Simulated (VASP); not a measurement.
# Si4Se3 (R3m) in VASP: single point with PBE

Aim: the single point of Si4Se3 with PBE.

Program: VASP 6.6.1. These are calculated values, not measurements. Logs are shortened: lines on timing, memory, paths and dates and some standing lists are left out, and cuts for length are marked.

### 1 The cell of the first run

It takes space group R3m (No. 160, trigonal). Conventional cell: a = 6.981 Å, b = 6.981 Å, c = 16.526 Å, α = 90.00°, β = 90.00°, γ = 120.00°. Si (site symmetry 3m) has 3 Se at 2.46 Å within 3.2 Å. Within 3.2 Å of Si (site symmetry m) lie 2 Se at 2.45 Å and 2 Si at 2.69 Å. Se (site symmetry m) has 3 Si at 2.45 to 2.46 Å within 3.2 Å.

The cell was generated, and may not be a known phase.

### 2 Single point, PBE

File INCAR:

```
SYSTEM = Si4Se3
PREC = Accurate
ENCUT = 500
EDIFF = 1E-6
ISMEAR = 0
SIGMA = 0.2
LREAL = .FALSE.
LASPH = .TRUE.
NELM = 120
ALGO = Normal
ISIF = 2
LWAVE = .FALSE.
LCHARG = .TRUE.
GGA = PE
LELF = .TRUE.
LVHAR = .TRUE.
NBANDS = 26
GGA_COMPAT = .FALSE.
```

File KPOINTS:

```
regular mesh
0
G
  3 3 3
  0 0 0
```

File POSCAR:

```
Si4Se3
1.0
    3.4904822924      2.0152308892      5.5086661887
   -3.4904822924      2.0152308892      5.5086661887
    0.0000000000     -4.0304617841      5.5086661866
Si Se
4 3
Direct
    0.2246556712      0.2246556712      0.2246556712
    0.6734996915      0.2888425424      0.6734996915
    0.6734996915      0.6734996915      0.2888425424
    0.2888425424      0.6734996915      0.6734996915
    0.4765152194     -0.0217786554      0.4765152194
    0.4765152194      0.4765152194     -0.0217786554
   -0.0217786554      0.4765152194      0.4765152194
```

Potentials or basis: VASP PAW PBE potentials, release 64 (Si, Se).

Command:

```console
cat potpaw_PBE.64/Si/POTCAR potpaw_PBE.64/Se/POTCAR > POTCAR
mpirun -np 1 vasp_std > vasp.out
```

OUTCAR:

```text
SYSTEM = Si4Se3
   PREC = Accurate
   ENCUT = 500
   EDIFF = 1E-6
   ISMEAR = 0
   LREAL = .FALSE.
   LASPH = .TRUE.
   NELM = 120
   ISIF = 2
   GGA = PE

 ion  position               nearest neighbor table
   1  0.225  0.225  0.225-   6 2.46   5 2.46   7 2.46
   2  0.673  0.289  0.673-   7 2.45   6 2.45   3 2.69   4 2.69
   3  0.673  0.673  0.289-   5 2.45   7 2.45   2 2.69   4 2.69
   4  0.289  0.673  0.673-   5 2.45   6 2.45   3 2.69   2 2.69
   5  0.477  0.978  0.477-   4 2.45   3 2.45   1 2.46
   6  0.477  0.477  0.978-   2 2.45   4 2.45   1 2.46
   7  0.978  0.477  0.477-   2 2.45   3 2.45   1 2.46

  LATTYP: Found a trigonal (rhomboedric) cell.
 ALAT       =     6.8256886355
 COS(alpha) =     0.4769924875

  Lattice vectors:

 A1 = (   3.4904822924,   2.0152308892,   5.5086661887)
 A2 = (  -3.4904822924,   2.0152308892,   5.5086661887)
 A3 = (   0.0000000000,  -4.0304617841,   5.5086661866)

Analysis of symmetry for initial positions (statically):
=====================================================================
 Subroutine PRICEL returns:
 Original cell was already a primitive cell.

 Routine SETGRP: Setting up the symmetry group for a
 trigonal (rhombohedral) supercell.

 Subroutine GETGRP returns: Found  6 space group operations
 (whereof  6 operations were pure point group operations)
 out of a pool of 12 trial point group operations.

The static configuration has the point symmetry C_3v.

Analysis of symmetry for dynamics (positions and initial velocities):
=====================================================================
 Subroutine PRICEL returns:
 Original cell was already a primitive cell.

 Routine SETGRP: Setting up the symmetry group for a
 trigonal (rhombohedral) supercell.

 Subroutine GETGRP returns: Found  6 space group operations
 (whereof  6 operations were pure point group operations)
 out of a pool of 12 trial point group operations.

The dynamic configuration has the point symmetry C_3v.

 Subroutine INISYM returns: Found  6 space group operations
 (whereof  6 operations are pure point group operations),
 and found     1 'primitive' translations

----------------------------------------------------------------------------------------

                                     Primitive cell
[... 82 lines left out ...]
   EDIFF  = 0.1E-05   stopping-criterion for ELM
   LREAL  =      F    real-space projection
   EDIFFG = 0.1E-04   stopping-criterion for IOM
   NSW    =      0    number of steps for IOM
   IBRION =     -1    ionic relax: 0-MD 1-quasi-New 2-CG
   NFREE  =      0    steps in history (QN), initial steepest desc. (CG)
   ISIF   =      2    stress and relaxation
   ISYM   =      2    0-nonsym 1-usesym 2-fastsym
   POTIM  = 0.5000    time-step for ionic-motion
   TEBEG  =    0.0;   TEEND  =   0.0 temperature during run
   PSTRESS=    0.0 pullay stress
   NELECT =      34.0000    total number of electrons
   NUPDOWN=      -1.0000    fix difference up-down
   EMIN   =  10.00;   EMAX   =-10.00  energy-range for DOS
   EFERMI =   0.00;   METHOD = LEGACY
   ISMEAR =     0;   SIGMA  =   0.20  broadening in eV -4-tet -1-fermi 0-gaus
   EFERMI_NEDOS =   21; number of points for ismear=-14 and -15
   IALGO  =     38    algorithm
   IMIX   =      4    mixing-type and parameters
     AMIX     =   0.40;   BMIX     =  1.00
     AMIX_MAG =   1.60;   BMIX_MAG =  1.00
  volume/ion in A,a.u.               =      33.21       224.13
  Fermi-wavevector in a.u.,A,eV,Ry     =   0.862512  1.629911 10.121741  0.743927
  Thomas-Fermi vector in A             =   1.980325
   LORBIT       =      0    0 simple, 1 ext, 2 COOP (PROOUT), +10 PAW based schemes
   GGA     = PE    functional components
   LHFCALC =     F    Hartree Fock is set to
   AEXX    =    0.0000 exact exchange contribution
   IVDW    =     0    specifies the selected vdW correction
   LEPSILON=     F    determine dielectric tensor
   LRPA    =     F    only Hartree local field effects (RPA)
 non-spin polarized calculation
 Gauss-broadening in eV      SIGMA  =   0.20
  energy-cutoff  :      500.00
  volume of cell :      232.49
 maximum number of plane-waves:      5915
 NGX is ok and might be reduce to    50

 number of electron      34.0000002 magnetization

 Free energy of the ion-electron system (eV)
  ---------------------------------------------------
  ext. energy  EPLUGINS =         0.00000000
  ---------------------------------------------------
  free energy    TOTEN  =       -30.74878388 eV

  energy without entropy =      -30.74878388  energy(sigma->0) =      -30.74878388

 E-fermi :   1.8555     XC(G=0):  -7.3859

 val. band max:        0.9443884102   @ k =  -0.3333   0.3333   0.0000
 cond. band min:       2.8711524048   @ k =   0.3333   0.0000   0.0000
 fundamental gap:      1.9267639946
 Fermi energy:         1.8555067285

 k-point     1 :       0.0000    0.0000    0.0000
  band No.  band energies     occupation
      1     -13.0389      2.00000
      2     -11.6265      2.00000
      3     -11.6265      2.00000
      4      -7.4026      2.00000
      5      -5.5110      2.00000
      6      -4.9996      2.00000
[... 163 lines left out ...]
     25       5.8936      0.00000
     26       5.9548      0.00000

------------------------ aborting loop because EDIFF is reached ----------------------------------------

  FORCE on cell =-STRESS in cart. coord.  units (eV):
  Direction    XX          YY          ZZ          XY          YZ          ZX
  --------------------------------------------------------------------------------------
  -------------------------------------------------------------------------------------
  Total        0.0813922      0.0813922      0.1948457      0.0000000     -0.0000000      0.0000000
  in kB        0.5608998      0.5608998      1.3427447      0.0000000     -0.0000000      0.0000000
  external PRESSURE =       0.8215148 kB  Pullay stress =       0.0000000 kB

 VOLUME and BASIS-vectors are now :
 -----------------------------------------------------------------------------
  energy-cutoff  :      500.00
  volume of cell :      232.49
      direct lattice vectors                 reciprocal lattice vectors
     3.490482292  2.015230889  5.508666189     0.143246680  0.082703509  0.060510716
    -3.490482292  2.015230889  5.508666189    -0.143246680  0.082703509  0.060510716
     0.000000000 -4.030461784  5.508666187     0.000000000 -0.165407019  0.060510716

 POSITION                                       TOTAL-FORCE (eV/Angst)
 -----------------------------------------------------------------------------------
      0.00000     -0.00000      3.71266         0.000000      0.000000     -0.000813
      1.34264     -0.77517      9.01131        -0.053533      0.030907      0.034739
      0.00000      1.55035      9.01131         0.000000     -0.061815      0.034739
     -1.34264     -0.77517      9.01131         0.053533      0.030907      0.034739
     -1.75120      1.01105     10.63862         0.015856     -0.009155     -0.034468
      0.00000     -2.02211     10.63862         0.000000      0.018309     -0.034468
      1.75120      1.01105     10.63862        -0.015856     -0.009155     -0.034468
 -----------------------------------------------------------------------------------
    total drift:                                0.000000      0.000000      0.000179

  FREE ENERGIE OF THE ION-ELECTRON SYSTEM (eV)
  ---------------------------------------------------
  free  energy   TOTEN  =       -30.7487838765 eV

  energy  without entropy=      -30.7487838765  energy(sigma->0) =      -30.74878388
```

OSZICAR:

```text
N       E                     dE             d eps       ncg     rms          rms(c)
DAV:   1     0.147042830466E+03    0.14704E+03   -0.12078E+04   312   0.100E+03
DAV:   2    -0.159366825861E+02   -0.16298E+03   -0.15455E+03   416   0.165E+02
DAV:   3    -0.306582982017E+02   -0.14722E+02   -0.14547E+02   400   0.519E+01
DAV:   4    -0.310105818154E+02   -0.35228E+00   -0.35144E+00   432   0.914E+00
DAV:   5    -0.310182915983E+02   -0.77098E-02   -0.77038E-02   424   0.133E+00    0.803E+00
DAV:   6    -0.308081153879E+02    0.21018E+00   -0.24266E-01   408   0.207E+00    0.463E+00
DAV:   7    -0.307453141508E+02    0.62801E-01   -0.25777E-01   408   0.207E+00    0.590E-01
DAV:   8    -0.307474088294E+02   -0.20947E-02   -0.29441E-02   384   0.814E-01    0.275E-01
DAV:   9    -0.307482986523E+02   -0.88982E-03   -0.22397E-03   424   0.235E-01    0.115E-01
DAV:  10    -0.307486198760E+02   -0.32122E-03   -0.35379E-04   384   0.874E-02    0.383E-02
DAV:  11    -0.307487619211E+02   -0.14205E-03   -0.13166E-04   360   0.566E-02    0.176E-02
DAV:  12    -0.307487775533E+02   -0.15632E-04   -0.15830E-05   400   0.205E-02    0.105E-02
DAV:  13    -0.307487833248E+02   -0.57716E-05   -0.75095E-06   360   0.152E-02    0.286E-03
DAV:  14    -0.307487838765E+02   -0.55170E-06   -0.20998E-07   312   0.252E-03
   1 F= -.30748784E+02 E0= -.30748784E+02  d E =-.244978E-10
```

stdout:

```text
POSCAR found type information on POSCAR SiSe
 POSCAR found :  2 types and       7 ions
 scaLAPACK will be used
 LDA part: xc-table for (Slater+PW92), standard interpolation
 POSCAR, INCAR and KPOINTS ok, starting setup
 FFT: planning ... GRIDC
 FFT: planning ... GRID_SOFT
 FFT: planning ... GRID
 WAVECAR not read
 entering main loop
```

Run time: 94 s. Hardware: 1 thread of Intel Xeon 8259CL, shared host; peak memory 0.34 GiB.

Results:

| Item | Value |
| --- | --- |
| Free energy | -30.7488 eV |
| Pressure | 0.1 GPa |
| Largest force | 0.071 eV/Å |
| Band gap on the k mesh | 1.93 eV (least direct gap 2.10 eV) |

Forces on the atoms (eV/Å):
```
Si   0.000  0.000 -0.001
Si  -0.054  0.031  0.035
Si   0.000 -0.062  0.035
Si   0.054  0.031  0.035
Se   0.016 -0.009 -0.034
Se   0.000  0.018 -0.034
Se  -0.016 -0.009 -0.034
```

Stress tensor (GPa, compression positive):
```
0.06 0.00 0.00
0.00 0.06 0.00
0.00 0.00 0.13
```

A k mesh can miss the band edges.
